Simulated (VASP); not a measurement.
# Cu3Mo2 (Pm-3m) in VASP: single point with PBE

Aim: the single point of Cu3Mo2 with PBE.

All numbers are computed with VASP 6.6.1; they aren't measurements. Logs are shortened: lines on timing, memory, paths and dates and some standing lists are left out, and cuts for length are marked.

### Step 1. The cell of the first run

Symmetry: Pm-3m, No. 221, cubic system. The conventional cell has a = 4.489 Å, b = 4.489 Å, c = 4.489 Å, α = 90.00°, β = 90.00°, γ = 90.00°. Within 3.0 Å of Cu (site symmetry 4/mmm) lie 2 Mo at 2.24 Å. Mo (site symmetry m-3m) has 12 Cu at 3.17 Å and 8 Mo at 3.89 Å within 4.2 Å. Mo (site symmetry m-3m) has 6 Cu at 2.24 Å within 3.0 Å.

The cell was generated, and may not be a known phase.

### Step 2. Single point, PBE

File INCAR:

```
PREC = Accurate
ENCUT = 600
EDIFF = 1E-6
ISMEAR = 0
SIGMA = 0.2
LREAL = F
LASPH = T
NELM = 120
ALGO = Normal
ISIF = 2
LWAVE = F
LCHARG = F
GGA = PE
NBANDS = 38
GGA_COMPAT = F
```

File KPOINTS:

```
Automatic mesh
0
Gamma
  4 4 4
```

File POSCAR:

```
Cu3Mo2
1.0
    4.4892440729      0.0000000000      0.0000000000
    0.0000000000      4.4892440729      0.0000000000
    0.0000000000      0.0000000000      4.4892440729
Cu Mo
3 2
Direct
    0.5000000000      0.0000000000      0.0000000000
    0.0000000000      0.5000000000      0.0000000000
    0.0000000000      0.0000000000      0.5000000000
    0.5000000000      0.5000000000      0.5000000000
    0.0000000000      0.0000000000      0.0000000000
```

Potentials or basis: VASP PAW PBE potentials, release 64 (Cu, Mo_sv).

Run with:

```sh
cat potpaw_PBE.64/Cu/POTCAR potpaw_PBE.64/Mo_sv/POTCAR > POTCAR
mpirun -np 1 vasp_std > vasp.out
```

OUTCAR:

```text
PREC = Accurate
   ENCUT = 600
   EDIFF = 1E-6
   ISMEAR = 0
   LREAL = F
   LASPH = T
   NELM = 120
   ISIF = 2
   GGA = PE

 ion  position               nearest neighbor table
   1  0.500  0.000  0.000-   5 2.24   5 2.24
   2  0.000  0.500  0.000-   5 2.24   5 2.24
   3  0.000  0.000  0.500-   5 2.24   5 2.24
   4  0.500  0.500  0.500-
   5  0.000  0.000  0.000-   1 2.24   2 2.24   3 2.24   3 2.24   2 2.24   1 2.24

  LATTYP: Found a simple cubic cell.
 ALAT       =     4.4892440729

  Lattice vectors:

 A1 = (   4.4892440729,   0.0000000000,   0.0000000000)
 A2 = (   0.0000000000,   4.4892440729,   0.0000000000)
 A3 = (   0.0000000000,   0.0000000000,   4.4892440729)

Analysis of symmetry for initial positions (statically):
=====================================================================
 Subroutine PRICEL returns:
 Original cell was already a primitive cell.

 Routine SETGRP: Setting up the symmetry group for a
 simple cubic supercell.

 Subroutine GETGRP returns: Found 48 space group operations
 (whereof 48 operations were pure point group operations)
 out of a pool of 48 trial point group operations.

The static configuration has the point symmetry O_h .

Analysis of symmetry for dynamics (positions and initial velocities):
=====================================================================
 Subroutine PRICEL returns:
 Original cell was already a primitive cell.

 Routine SETGRP: Setting up the symmetry group for a
 simple cubic supercell.

 Subroutine GETGRP returns: Found 48 space group operations
 (whereof 48 operations were pure point group operations)
 out of a pool of 48 trial point group operations.

The dynamic configuration has the point symmetry O_h .

 Subroutine INISYM returns: Found 48 space group operations
 (whereof 48 operations are pure point group operations),
 and found     1 'primitive' translations

----------------------------------------------------------------------------------------

                                     Primitive cell

  volume of cell :      90.4731

  direct lattice vectors                    reciprocal lattice vectors
     4.489244073  0.000000000  0.000000000     0.222754652  0.000000000  0.000000000
     0.000000000  4.489244073  0.000000000     0.000000000  0.222754652  0.000000000
     0.000000000  0.000000000  4.489244073     0.000000000  0.000000000  0.222754652

  length of vectors
     4.489244073  4.489244073  4.489244073     0.222754652  0.222754652  0.222754652

  position of ions in fractional coordinates (direct lattice)
     0.500000000  0.000000000  0.000000000
     0.000000000  0.500000000  0.000000000
     0.000000000  0.000000000  0.500000000
     0.500000000  0.500000000  0.500000000
     0.000000000  0.000000000  0.000000000

  ion indices of the primitive-cell ions
   primitive index   ion index
                 1           1
                 2           2
                 3           3
                 4           4
                 5           5

----------------------------------------------------------------------------------------

 KPOINTS: Automatic mesh

Automatic generation of k-mesh.
 Grid dimensions read from file:
 generate k-points for:    4    4    4

 Generating k-lattice:

  Cartesian coordinates                     Fractional coordinates (reciprocal lattice)
     0.055688663  0.000000000  0.000000000     0.250000000  0.000000000  0.000000000
     0.000000000  0.055688663  0.000000000     0.000000000  0.250000000  0.000000000
     0.000000000  0.000000000  0.055688663     0.000000000  0.000000000  0.250000000

  Length of vectors
     0.055688663  0.055688663  0.055688663

  Shift w.r.t. Gamma in fractional coordinates (k-lattice)
     0.000000000  0.000000000  0.000000000

 Subroutine IBZKPT returns following result:
 ===========================================

 Found     10 irreducible k-points:

 Following reciprocal coordinates:
            Coordinates               Weight
  0.000000  0.000000  0.000000      1.000000
  0.250000  0.000000  0.000000      6.000000
  0.500000  0.000000  0.000000      3.000000
  0.250000  0.250000  0.000000     12.000000
  0.500000  0.250000  0.000000     12.000000
  0.500000  0.500000  0.000000      3.000000
  0.250000  0.250000  0.250000      8.000000
  0.500000  0.250000  0.250000     12.000000
  0.500000  0.500000  0.250000      6.000000
  0.500000  0.500000  0.500000      1.000000
   k-points           NKPTS =     10   k-points in BZ     NKDIM =     10   number of bands    NBANDS=     38
   number of dos      NEDOS =    301   number of ions     NIONS =      5
   total plane-waves  NPLWV =  46656
   dimension x,y,z NGX =    36 NGY =   36 NGZ =   36
   dimension x,y,z NGXF=    72 NGYF=   72 NGZF=   72
   ions per type =               3   2
   NGX,Y,Z   is equivalent  to a cutoff of  13.33, 13.33, 13.33 a.u.
   NGXF,Y,Z  is equivalent  to a cutoff of  26.66, 26.66, 26.66 a.u.
 SYSTEM =  unknown system
   PREC   = accura    normal or accurate (medium, high low for compatibility)
   ISTART =      0    job   : 0-new  1-cont  2-samecut
   ICHARG =      2    charge: 1-file 2-atom 10-const
   ISPIN  =      1    spin polarized calculation?
   LNONCOLLINEAR =      F non collinear calculations
   LSORBIT =      F    spin-orbit coupling
   LASPH  =      T    aspherical Exc in radial PAW
   ENCUT  =  600.0 eV  44.10 Ry    6.64 a.u.   8.97  8.97  8.97*2*pi/ulx,y,z
   NELM   =    120;   NELMIN=  2; NELMDL= -5     # of ELM steps
   EDIFF  = 0.1E-05   stopping-criterion for ELM
   LREAL  =      F    real-space projection
   EDIFFG = 0.1E-04   stopping-criterion for IOM
   NSW    =      0    number of steps for IOM
   IBRION =     -1    ionic relax: 0-MD 1-quasi-New 2-CG
   NFREE  =      0    steps in history (QN), initial steepest desc. (CG)
   ISIF   =      2    stress and relaxation
   ISYM   =      2    0-nonsym 1-usesym 2-fastsym
   POTIM  = 0.5000    time-step for ionic-motion
   TEBEG  =    0.0;   TEEND  =   0.0 temperature during run
   PSTRESS=    0.0 pullay stress
   NELECT =      61.0000    total number of electrons
   NUPDOWN=      -1.0000    fix difference up-down
   EMIN   =  10.00;   EMAX   =-10.00  energy-range for DOS
   EFERMI =   0.00;   METHOD = LEGACY
   ISMEAR =     0;   SIGMA  =   0.20  broadening in eV -4-tet -1-fermi 0-gaus
   EFERMI_NEDOS =   21; number of points for ismear=-14 and -15
   IALGO  =     38    algorithm
   IMIX   =      4    mixing-type and parameters
     AMIX     =   0.40;   BMIX     =  1.00
     AMIX_MAG =   1.60;   BMIX_MAG =  1.00
  volume/ion in A,a.u.               =      18.09       122.11
  Fermi-wavevector in a.u.,A,eV,Ry     =   1.435528  2.712754 28.038064  2.060740
  Thomas-Fermi vector in A             =   2.554816
   LORBIT       =      0    0 simple, 1 ext, 2 COOP (PROOUT), +10 PAW based schemes
   GGA     = PE    functional components
   LHFCALC =     F    Hartree Fock is set to
   AEXX    =    0.0000 exact exchange contribution
   IVDW    =     0    specifies the selected vdW correction
   LEPSILON=     F    determine dielectric tensor
   LRPA    =     F    only Hartree local field effects (RPA)
 non-spin polarized calculation
 Gauss-broadening in eV      SIGMA  =   0.20
  energy-cutoff  :      600.00
  volume of cell :       90.47
 maximum number of plane-waves:      3050
 NGX is ok and might be reduce to    36

 number of electron      61.0000071 magnetization

 Free energy of the ion-electron system (eV)
  ---------------------------------------------------
  ext. energy  EPLUGINS =         0.00000000
  ---------------------------------------------------
  free energy    TOTEN  =       -23.46737405 eV

  energy without entropy =      -23.26588318  energy(sigma->0) =      -23.36662862

 E-fermi :   6.3237     XC(G=0): -11.2120

 val. band max:        6.3192354742   @ k =   0.5000   0.2500   0.0000
 cond. band min:       6.3292883486   @ k =   0.5000   0.2500   0.2500
 fundamental gap:      0.0100528745
 Fermi energy:         6.3237055582

 k-point     1 :       0.0000    0.0000    0.0000
  band No.  band energies     occupation
      1     -55.1421      2.00000
      2     -54.5410      2.00000
      3     -29.1430      2.00000
      4     -29.1430      2.00000
      5     -29.1430      2.00000
      6     -28.7542      2.00000
[... 30 lines left out ...]
     37       7.7119      0.00000
     38      11.2287      0.00000

 k-point     2 :       0.2500    0.0000    0.0000
  band No.  band energies     occupation
      1     -55.1420      2.00000
      2     -54.5396      2.00000
      3     -29.1445      2.00000
      4     -29.1427      2.00000
      5     -29.1427      2.00000
      6     -28.7748      2.00000
[... 30 lines left out ...]
     37       9.1302      0.00000
     38      11.8686      0.00000

 k-point     3 :       0.5000    0.0000    0.0000
  band No.  band energies     occupation
      1     -55.1420      2.00000
      2     -54.5382      2.00000
      3     -29.1459      2.00000
      4     -29.1424      2.00000
      5     -29.1424      2.00000
      6     -28.7954      2.00000
[... 30 lines left out ...]
     37      10.7811      0.00000
     38      11.4826      0.00000

 k-point     4 :       0.2500    0.2500    0.0000
  band No.  band energies     occupation
      1     -55.1420      2.00000
      2     -54.5382      2.00000
      3     -29.1447      2.00000
      4     -29.1442      2.00000
      5     -29.1425      2.00000
      6     -28.7755      2.00000
[... 30 lines left out ...]
     37       9.9388      0.00000
     38      10.8429      0.00000

 k-point     5 :       0.5000    0.2500    0.0000
  band No.  band energies     occupation
      1     -55.1419      2.00000
      2     -54.5368      2.00000
      3     -29.1461      2.00000
      4     -29.1444      2.00000
      5     -29.1423      2.00000
      6     -28.7954      2.00000
[... 30 lines left out ...]
     37       9.2879      0.00000
     38      11.1881      0.00000

 k-point     6 :       0.5000    0.5000    0.0000
  band No.  band energies     occupation
      1     -55.1419      2.00000
      2     -54.5354      2.00000
      3     -29.1464      2.00000
      4     -29.1464      2.00000
      5     -29.1422      2.00000
      6     -28.7954      2.00000
[... 30 lines left out ...]
     37       8.3024      0.00000
     38      11.5788      0.00000

 k-point     7 :       0.2500    0.2500    0.2500
  band No.  band energies     occupation
      1     -55.1419      2.00000
      2     -54.5368      2.00000
      3     -29.1443      2.00000
      4     -29.1443      2.00000
      5     -29.1442      2.00000
      6     -28.7758      2.00000
[... 30 lines left out ...]
     37       8.3041      0.00000
     38      10.7608      0.00000

 k-point     8 :       0.5000    0.2500    0.2500
  band No.  band energies     occupation
      1     -55.1419      2.00000
      2     -54.5354      2.00000
      3     -29.1460      2.00000
      4     -29.1443      2.00000
      5     -29.1438      2.00000
      6     -28.7959      2.00000
[... 30 lines left out ...]
     37       9.2682      0.00000
     38       9.3502      0.00000

 k-point     9 :       0.5000    0.5000    0.2500
  band No.  band energies     occupation
      1     -55.1419      2.00000
      2     -54.5339      2.00000
      3     -29.1458      2.00000
      4     -29.1458      2.00000
      5     -29.1437      2.00000
      6     -28.7963      2.00000
[... 30 lines left out ...]
     37       8.3742      0.00000
     38       9.6184      0.00000

 k-point    10 :       0.5000    0.5000    0.5000
  band No.  band energies     occupation
      1     -55.1418      2.00000
      2     -54.5325      2.00000
      3     -29.1452      2.00000
      4     -29.1452      2.00000
      5     -29.1452      2.00000
      6     -28.7972      2.00000
[... 30 lines left out ...]
     37       8.6991      0.00000
     38       8.8320      0.00000

------------------------ aborting loop because EDIFF is reached ----------------------------------------

  FORCE on cell =-STRESS in cart. coord.  units (eV):
  Direction    XX          YY          ZZ          XY          YZ          ZX
  --------------------------------------------------------------------------------------
  -------------------------------------------------------------------------------------
  Total        0.3828164      0.3828164      0.3828164      0.0000000      0.0000000     -0.0000000
  in kB        6.7792464      6.7792464      6.7792464      0.0000000      0.0000000     -0.0000000
  external PRESSURE =       6.7792464 kB  Pullay stress =       0.0000000 kB

 VOLUME and BASIS-vectors are now :
 -----------------------------------------------------------------------------
  energy-cutoff  :      600.00
  volume of cell :       90.47
      direct lattice vectors                 reciprocal lattice vectors
     4.489244073  0.000000000  0.000000000     0.222754652  0.000000000  0.000000000
     0.000000000  4.489244073  0.000000000     0.000000000  0.222754652  0.000000000
     0.000000000  0.000000000  4.489244073     0.000000000  0.000000000  0.222754652

 POSITION                                       TOTAL-FORCE (eV/Angst)
 -----------------------------------------------------------------------------------
      2.24462      0.00000      0.00000         0.000000      0.000000      0.000000
      0.00000      2.24462      0.00000         0.000000      0.000000      0.000000
      0.00000      0.00000      2.24462         0.000000      0.000000      0.000000
      2.24462      2.24462      2.24462         0.000000      0.000000      0.000000
      0.00000      0.00000      0.00000         0.000000      0.000000      0.000000
 -----------------------------------------------------------------------------------
    total drift:                                0.000000      0.000000     -0.000000

  FREE ENERGIE OF THE ION-ELECTRON SYSTEM (eV)
  ---------------------------------------------------
  free  energy   TOTEN  =       -23.4673740524 eV

  energy  without entropy=      -23.2658831846  energy(sigma->0) =      -23.36662862
```

Run time: 45 s. Hardware: 1 thread of Intel Xeon 8481C, shared host; peak memory 0.22 GiB.

What came out:

```yaml
Free_energy: -23.4674 eV
Pressure: 0.7 GPa
Band_gap_on_the_k_mesh: zero (an odd number of electrons rules out a gap without spin polarisation)
```
